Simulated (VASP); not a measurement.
# BiSb (Fm-3m) in VASP: a series of runs

The runs below take BiSb through vibrations by perturbation theory, with LDA.

Everything below comes from runs of VASP 6.6.1. Logs are shortened: lines on timing, memory, paths and dates and some standing lists are left out, and cuts for length are marked.

### 1 The cell of the first run

Symmetry: Fm-3m, No. 225, cubic system. Conventional cell: a = 6.191 Å, b = 6.191 Å, c = 6.191 Å, α = 90.00°, β = 90.00°, γ = 90.00°. Within 4.1 Å of Sb (site symmetry m-3m) lie 6 Bi at 3.10 Å. Bi (site symmetry m-3m) has 6 Sb at 3.10 Å within 4.1 Å.

### 2 Vibrations by perturbation theory, LDA

Contents of INCAR:

```
SYSTEM = BiSb
ALGO = Normal
EDIFF = 1E-8
ENCUT = 520
IBRION = 8
ISIF = 2
ISMEAR = -1
LASPH = .True.
LCHARG = .True.
LREAL = .False.
LWAVE = .False.
NELM = 60
NSW = 1
PREC = Accurate
SIGMA = 0.15
```

Contents of KPOINTS:

```
k-points
0
Gamma
  12 12 12
  0 0 0
```

Contents of POSCAR:

```
BiSb
1.0
    0.0000000000      3.0956000000      3.0956000000
    3.0956000000      0.0000000000      3.0956000000
    3.0956000000      3.0956000000      0.0000000000
Sb Bi
1 1
Direct
    0.0000000000      0.0000000000      0.0000000000
    0.5000000000      0.5000000000      0.5000000000
```

Potentials or basis: VASP PAW LDA potentials, release 64 (Sb, Bi_d).

Started as:

```bash
> cat potpaw_LDA.64/Sb/POTCAR potpaw_LDA.64/Bi_d/POTCAR > POTCAR
> mpirun -np 1 vasp_std > vasp.out
```

OUTCAR:

```text
SYSTEM = BiSb
   EDIFF = 1E-8
   ENCUT = 520
   IBRION = 8
   ISIF = 2
   ISMEAR = -1
   LASPH = .True.
   LREAL = .False.
   NELM = 60
   NSW = 1
   PREC = Accurate

 ion  position               nearest neighbor table
   1  0.000  0.000  0.000-   2 3.10   2 3.10   2 3.10   2 3.10   2 3.10   2 3.10
   2  0.500  0.500  0.500-   1 3.10   1 3.10   1 3.10   1 3.10   1 3.10   1 3.10

  LATTYP: Found a face centered cubic cell.
 ALAT       =     6.1912000000

  Lattice vectors:

 A1 = (   0.0000000000,   3.0956000000,   3.0956000000)
 A2 = (   3.0956000000,   0.0000000000,   3.0956000000)
 A3 = (   3.0956000000,   3.0956000000,   0.0000000000)

Analysis of symmetry for initial positions (statically):
=====================================================================
 Subroutine PRICEL returns:
 Original cell was already a primitive cell.

 Routine SETGRP: Setting up the symmetry group for a
 face centered cubic supercell.

 Subroutine GETGRP returns: Found 48 space group operations
 (whereof 48 operations were pure point group operations)
 out of a pool of 48 trial point group operations.

The static configuration has the point symmetry O_h .

Analysis of symmetry for dynamics (positions and initial velocities):
=====================================================================
 Subroutine PRICEL returns:
 Original cell was already a primitive cell.

 Routine SETGRP: Setting up the symmetry group for a
 face centered cubic supercell.

 Subroutine GETGRP returns: Found 48 space group operations
 (whereof 48 operations were pure point group operations)
 out of a pool of 48 trial point group operations.

The dynamic configuration has the point symmetry O_h .

 Subroutine INISYM returns: Found 48 space group operations
 (whereof 48 operations are pure point group operations),
 and found     1 'primitive' translations

----------------------------------------------------------------------------------------

                                     Primitive cell

  volume of cell :      59.3287

  direct lattice vectors                    reciprocal lattice vectors
     0.000000000  3.095600000  3.095600000    -0.161519576  0.161519576  0.161519576
     3.095600000  0.000000000  3.095600000     0.161519576 -0.161519576  0.161519576
     3.095600000  3.095600000  0.000000000     0.161519576  0.161519576 -0.161519576

  length of vectors
     4.377839504  4.377839504  4.377839504     0.279760112  0.279760112  0.279760112

  position of ions in fractional coordinates (direct lattice)
     0.000000000  0.000000000  0.000000000
     0.500000000  0.500000000  0.500000000

  ion indices of the primitive-cell ions
   primitive index   ion index
                 1           1
                 2           2

----------------------------------------------------------------------------------------

 KPOINTS: k-points

Automatic generation of k-mesh.
 Grid dimensions read from file:
 generate k-points for:   12   12   12

 Generating k-lattice:

  Cartesian coordinates                     Fractional coordinates (reciprocal lattice)
    -0.013459965  0.013459965  0.013459965     0.083333333  0.000000000  0.000000000
     0.013459965 -0.013459965  0.013459965     0.000000000  0.083333333  0.000000000
     0.013459965  0.013459965 -0.013459965     0.000000000  0.000000000  0.083333333

  Length of vectors
     0.023313343  0.023313343  0.023313343

  Shift w.r.t. Gamma in fractional coordinates (k-lattice)
     0.000000000  0.000000000  0.000000000
[... 84 lines left out ...]
  volume of cell :       59.33
 maximum number of plane-waves:      1639
 NGX is ok and might be reduce to    36

--------------------------------------- Ionic step        1  -------------------------------------------

 number of electron      19.9999998 magnetization

 Free energy of the ion-electron system (eV)
  ---------------------------------------------------
  ext. energy  EPLUGINS =         0.00000000
  ---------------------------------------------------
  free energy    TOTEN  =        -9.35884507 eV

  energy without entropy =       -9.29095037  energy(sigma->0) =       -9.32489772

 E-fermi :   7.6264     XC(G=0): -10.2270

 val. band max:        7.6045345004   @ k =   0.1667   0.1667   0.0000
 cond. band min:       7.6340672287   @ k =  -0.1667   0.1667   0.0000
 fundamental gap:      0.0295327282
 Fermi energy:         7.6263852327

 k-point     1 :       0.0000    0.0000    0.0000
  band No.  band energies     occupation
      1     -15.2760      2.00000
      2     -15.2760      2.00000
      3     -15.2595      2.00000
      4     -15.2595      2.00000
      5     -15.2595      2.00000
      6      -5.7886      2.00000
      7       2.0304      2.00000
      8       6.0087      1.99996
      9       6.0087      1.99996
     10       6.0087      1.99996
     11      11.0157      0.00000
     12      11.0157      0.00000
     13      11.0157      0.00000
     14      12.7431      0.00000
[... 377 lines left out ...]
      1     -15.2871      2.00000
      2     -15.2824      2.00000
      3     -15.2551      2.00000
      4     -15.2496      2.00000
      5     -15.2473      2.00000
      6      -3.6617      2.00000
      7      -2.0186      2.00000
      8       4.2427      2.00000
      9       5.8840      1.99998
     10       6.1650      1.99988
     11       8.8346      0.00063
     12       9.1935      0.00006
     13      11.0876      0.00000
     14      14.5693      0.00000

 [... further k-points ...]

------------------------ aborting loop because EDIFF is reached ----------------------------------------

  FORCE on cell =-STRESS in cart. coord.  units (eV):
  Direction    XX          YY          ZZ          XY          YZ          ZX
  --------------------------------------------------------------------------------------
  -------------------------------------------------------------------------------------
  Total        0.7391716      0.7391716      0.7391716      0.0000000      0.0000000      0.0000000
  in kB       19.9614163     19.9614163     19.9614163      0.0000000      0.0000000      0.0000000
  external PRESSURE =      19.9614163 kB  Pullay stress =       0.0000000 kB

 VOLUME and BASIS-vectors are now :
 -----------------------------------------------------------------------------
  energy-cutoff  :      520.00
  volume of cell :       59.33
      direct lattice vectors                 reciprocal lattice vectors
     0.000000000  3.095600000  3.095600000    -0.161519576  0.161519576  0.161519576
     3.095600000  0.000000000  3.095600000     0.161519576 -0.161519576  0.161519576
     3.095600000  3.095600000  0.000000000     0.161519576  0.161519576 -0.161519576

 POSITION                                       TOTAL-FORCE (eV/Angst)
 -----------------------------------------------------------------------------------
      0.00000      0.00000      0.00000        -0.000000     -0.000000     -0.000000
      3.09560      3.09560      3.09560         0.000000      0.000000      0.000000
 -----------------------------------------------------------------------------------
    total drift:                                0.000000      0.000000      0.000000

  FREE ENERGIE OF THE ION-ELECTRON SYSTEM (eV)
  ---------------------------------------------------
  free  energy   TOTEN  =        -9.3588450721 eV

  energy  without entropy=       -9.2909503731  energy(sigma->0) =       -9.32489772

[... ionic steps 2 to 3 ...]

--------------------------------------- Ionic step        4  -------------------------------------------

------------------------ aborting loop because EDIFF is reached ----------------------------------------

[... ionic steps 5 to 6 ...]

--------------------------------------- Ionic step        7  -------------------------------------------

 Free energy of the ion-electron system (eV)
  ---------------------------------------------------
  ---------------------------------------------------
  free energy    TOTEN  =        -0.33862054 eV

  energy without entropy =       -0.33862053

------------------------ aborting loop because EDIFF is reached ----------------------------------------

 INTERNAL STRAIN TENSOR  FOR ION    2  DIRECTION 1   (eV/Angst):
 -----------------------------------------------------------------------------
    -0.06723  0.00000  0.00000
     0.00000  0.02851 -0.00000
    -0.00000 -0.00000  0.02851

 INTERNAL STRAIN TENSOR FOR ION    2 for displacements in x,y,z  (eV/Angst):
          X           Y           Z          XY          YZ          ZX
  --------------------------------------------------------------------------------
  x     0.00000     0.00000     0.00000     0.00000     0.00000     0.00000
  y     0.00000     0.00000     0.00000     0.00000     0.00000     0.00000
  z     0.00000     0.00000     0.00000     0.00000     0.00000     0.00000

 SECOND DERIVATIVES (NOT SYMMETRIZED)
 ------------------------------------
               1X          1Y          1Z          2X          2Y          2Z
  1X     1.079917    0.000000    0.000000   -1.079917    0.000000    0.000000
  1Y     0.000000    1.079917    0.000000    0.000000   -1.079917    0.000000
  1Z     0.000000    0.000000    1.079917    0.000000    0.000000   -1.079917
  2X    -1.106117    0.000000    0.000000    1.106117    0.000000    0.000000
  2Y     0.000000   -1.106117    0.000000    0.000000    1.106117    0.000000
  2Z     0.000000    0.000000   -1.106117    0.000000    0.000000    1.106117

 Eigenvectors and eigenvalues of the dynamical matrix
 ----------------------------------------------------

   1 f  =    0.010788 THz     0.067786 2PiTHz    0.359864 cm-1     0.044617 meV
             X         Y         Z           dx          dy          dz
      0.000000  0.000000  0.000000     0.000000   -0.611332    0.000000
      3.095600  3.095600  3.095600     0.000000   -0.791374    0.000000
[... 21 lines left out ...]
   6 f/i=    1.860518 THz    11.689981 2PiTHz   62.060207 cm-1     7.694482 meV
             X         Y         Z           dx          dy          dz
      0.000000  0.000000  0.000000    -0.791374    0.000000    0.000000
      3.095600  3.095600  3.095600     0.611332    0.000000    0.000000

--------------------------------------------------------------------------------------------------------

 ELASTIC MODULI CONTR FROM IONIC RELAXATION (kBar)
 Direction    XX          YY          ZZ          XY          YZ          ZX
 --------------------------------------------------------------------------------
 XX           0.0000      0.0000      0.0000      0.0000      0.0000      0.0000
 YY           0.0000      0.0000      0.0000      0.0000      0.0000      0.0000
 ZZ           0.0000      0.0000      0.0000      0.0000      0.0000      0.0000
 XY           0.0000      0.0000      0.0000      0.0000      0.0000      0.0000
 YZ           0.0000      0.0000      0.0000      0.0000      0.0000      0.0000
 ZX           0.0000      0.0000      0.0000      0.0000      0.0000      0.0000
 --------------------------------------------------------------------------------
```

Run time: 4.6 min. Hardware: 1 thread of Intel Xeon 8481C, shared host; peak memory 0.45 GiB.

What came out:

```yaml
Highest_phonon_frequency_at_Γ: 0 cm⁻¹
Most_unstable_mode: 62i cm⁻¹
```

Phonon frequencies in cm⁻¹ (negative: imaginary):
| q point | frequencies |
| --- | --- |
| (0.000, 0.000, 0.000) | -62 -62 -62 0 0 0 |

Caveat: the cell stands under pressure or tension, which shifts response properties; some modes are imaginary; spin-orbit coupling is left out, which moves the levels of the heavy elements.

### 3 Vibrations by perturbation theory, LDA

This run uses another cell than the first one, of 31.44 Å³/atom.

Contents of INCAR:

```
PREC = Accurate ; ENCUT = 520
EDIFF = 1E-8 ; ISMEAR = -1
SIGMA = 0.15 ; LREAL = False
LASPH = True ; NELM = 60
ALGO = Normal ; ISIF = 2
LWAVE = False ; LCHARG = False
GGA = CA ; NBANDS = 17
IBRION = 8 ; NSW = 1
```

Contents of KPOINTS:

```
regular mesh
0
Gamma
  12 12 12
```

Contents of POSCAR:

```
BiSb
1.0
    0.0000000000      3.1561000000      3.1561000000
    3.1561000000      0.0000000000      3.1561000000
    3.1561000000      3.1561000000      0.0000000000
Sb Bi
1 1
Direct
    0.0000000000      0.0000000000      0.0000000000
    0.5000000000      0.5000000000      0.5000000000
```

Potentials or basis: VASP PAW LDA potentials, release 64 (Sb, Bi_d).

Started as:

```bash
> cat potpaw_LDA.64/Sb/POTCAR potpaw_LDA.64/Bi_d/POTCAR > POTCAR
> mpirun -np 1 vasp_std > vasp.out
```

OUTCAR:

```text
PREC = Accurate
   ENCUT = 520
   EDIFF = 1E-8
   ISMEAR = -1
   LREAL = False
   LASPH = True
   NELM = 60
   ISIF = 2
   GGA = CA
   IBRION = 8
   NSW = 1

 ion  position               nearest neighbor table
   1  0.000  0.000  0.000-   2 3.16   2 3.16   2 3.16   2 3.16   2 3.16   2 3.16
   2  0.500  0.500  0.500-   1 3.16   1 3.16   1 3.16   1 3.16   1 3.16   1 3.16

  LATTYP: Found a face centered cubic cell.
 ALAT       =     6.3122000000

  Lattice vectors:

 A1 = (   0.0000000000,   3.1561000000,   3.1561000000)
 A2 = (   3.1561000000,   0.0000000000,   3.1561000000)
 A3 = (   3.1561000000,   3.1561000000,   0.0000000000)

Analysis of symmetry for initial positions (statically):
=====================================================================
 Subroutine PRICEL returns:
 Original cell was already a primitive cell.

 Routine SETGRP: Setting up the symmetry group for a
 face centered cubic supercell.

 Subroutine GETGRP returns: Found 48 space group operations
 (whereof 48 operations were pure point group operations)
 out of a pool of 48 trial point group operations.

The static configuration has the point symmetry O_h .

Analysis of symmetry for dynamics (positions and initial velocities):
=====================================================================
 Subroutine PRICEL returns:
 Original cell was already a primitive cell.

 Routine SETGRP: Setting up the symmetry group for a
 face centered cubic supercell.

 Subroutine GETGRP returns: Found 48 space group operations
 (whereof 48 operations were pure point group operations)
[... 665 lines left out ...]
    total drift:                                0.000000      0.000000      0.000000

  FREE ENERGIE OF THE ION-ELECTRON SYSTEM (eV)
  ---------------------------------------------------
  free  energy   TOTEN  =        -9.3621059210 eV

  energy  without entropy=       -9.2898694738  energy(sigma->0) =       -9.32598770

[... ionic steps 2 to 3 ...]

--------------------------------------- Ionic step        4  -------------------------------------------

------------------------ aborting loop because EDIFF is reached ----------------------------------------

[... ionic steps 5 to 6 ...]

--------------------------------------- Ionic step        7  -------------------------------------------

 Free energy of the ion-electron system (eV)
  ---------------------------------------------------
  ---------------------------------------------------
  free energy    TOTEN  =        -0.33936320 eV

  energy without entropy =       -0.33936318

------------------------ aborting loop because EDIFF is reached ----------------------------------------

 INTERNAL STRAIN TENSOR  FOR ION    2  DIRECTION 1   (eV/Angst):
 -----------------------------------------------------------------------------
     0.16095  0.00000 -0.00000
     0.00000 -0.08455 -0.00000
     0.00000 -0.00000 -0.08455

 INTERNAL STRAIN TENSOR FOR ION    2 for displacements in x,y,z  (eV/Angst):
          X           Y           Z          XY          YZ          ZX
  --------------------------------------------------------------------------------
  x     0.00000     0.00000     0.00000     0.00000     0.00000     0.00000
  y     0.00000     0.00000     0.00000     0.00000     0.00000     0.00000
  z     0.00000     0.00000     0.00000     0.00000     0.00000     0.00000

 SECOND DERIVATIVES (NOT SYMMETRIZED)
 ------------------------------------
               1X          1Y          1Z          2X          2Y          2Z
  1X     1.968685    0.000000    0.000000   -1.968685    0.000000    0.000000
  1Y     0.000000    1.968685    0.000000    0.000000   -1.968685    0.000000
  1Z     0.000000    0.000000    1.968685    0.000000    0.000000   -1.968685
  2X    -1.948793    0.000000    0.000000    1.948793    0.000000    0.000000
  2Y     0.000000   -1.948793    0.000000    0.000000    1.948793    0.000000
  2Z     0.000000    0.000000   -1.948793    0.000000    0.000000    1.948793

 Eigenvectors and eigenvalues of the dynamical matrix
 ----------------------------------------------------

   1 f  =    0.006105 THz     0.038358 2PiTHz    0.203638 cm-1     0.025248 meV
             X         Y         Z           dx          dy          dz
      0.000000  0.000000  0.000000     0.000000   -0.604787    0.000000
      3.156100  3.156100  3.156100     0.000000   -0.796387    0.000000
[... 21 lines left out ...]
   6 f/i=    2.496208 THz    15.684140 2PiTHz   83.264551 cm-1    10.323484 meV
             X         Y         Z           dx          dy          dz
      0.000000  0.000000  0.000000    -0.796387    0.000000    0.000000
      3.156100  3.156100  3.156100     0.604787    0.000000    0.000000

--------------------------------------------------------------------------------------------------------

 ELASTIC MODULI CONTR FROM IONIC RELAXATION (kBar)
 Direction    XX          YY          ZZ          XY          YZ          ZX
 --------------------------------------------------------------------------------
 XX           0.0000      0.0000      0.0000      0.0000      0.0000      0.0000
 YY           0.0000      0.0000      0.0000      0.0000      0.0000      0.0000
 ZZ           0.0000      0.0000      0.0000      0.0000      0.0000      0.0000
 XY           0.0000      0.0000      0.0000      0.0000      0.0000      0.0000
 YZ           0.0000      0.0000      0.0000      0.0000      0.0000      0.0000
 ZX           0.0000      0.0000      0.0000      0.0000      0.0000      0.0000
 --------------------------------------------------------------------------------
```

OSZICAR:

```text
N       E                     dE             d eps       ncg     rms          rms(c)
DAV:   1     0.149627642269E+03    0.14963E+03   -0.97132E+03  2448   0.116E+03
[... 43 lines left out ...]
RMM:  11    -0.339362777113E+00    0.99743E-06    0.16615E-07 10554   0.295E-04    0.251E-05
RMM:  12    -0.339363493622E+00   -0.71651E-06    0.17698E-07 10389   0.226E-04    0.852E-06
RMM:  13    -0.339363411568E+00    0.82053E-07    0.15073E-07 11510   0.168E-04    0.689E-06
RMM:  14    -0.339363330199E+00    0.81369E-07    0.44717E-08 11136   0.146E-04    0.450E-06
RMM:  15    -0.339363227139E+00    0.10306E-06    0.12269E-08 11191   0.136E-04    0.718E-07
RMM:  16    -0.339363200686E+00    0.26453E-07   -0.15064E-08 11886   0.130E-04    0.323E-07
RMM:  17    -0.339363200791E+00   -0.10536E-09   -0.20149E-08 11203   0.126E-04    0.211E-07
 Linear response finished
```

stdout:

```text
POSCAR found type information on POSCAR SbBi
 POSCAR found :  2 types and       2 ions
 scaLAPACK will be used
 LDA part: xc-table for (Slater(with rela. corr.)+CA(PZ))
 , standard interpolation
 POSCAR, INCAR and KPOINTS ok, starting setup
 FFT: planning ... GRIDC
 FFT: planning ... GRID_SOFT
 FFT: planning ... GRID
 WAVECAR not read
 entering main loop
 Linear response reoptimize wavefunctions to high precision
 Linear response DOF=           2
 Linear response progress:
 first order change of Fermi-energy   0.30748E-03
 force on displaced ion       1 direction 1 :   1.969   0.000   0.000
 Linear response progress:
 first order change of Fermi-energy  -0.14092E-03
 force on displaced ion       2 direction 1 :   1.949   0.000   0.000
 Linear response finished
```

Run time: 6 min. Hardware: 1 thread of Intel Xeon 8481C, shared host; peak memory 0.5 GiB.

Results:

```
Highest phonon frequency at Γ : 0 cm⁻¹
Most unstable mode            : 83i cm⁻¹
```

Phonon frequencies in cm⁻¹ (negative: imaginary):
| q point | frequencies |
| --- | --- |
| (0.000, 0.000, 0.000) | -83 -83 -83 0 0 0 |

Caveat: the cell stands under pressure or tension, which shifts response properties; some modes are imaginary; spin-orbit coupling is left out, which moves the levels of the heavy elements.
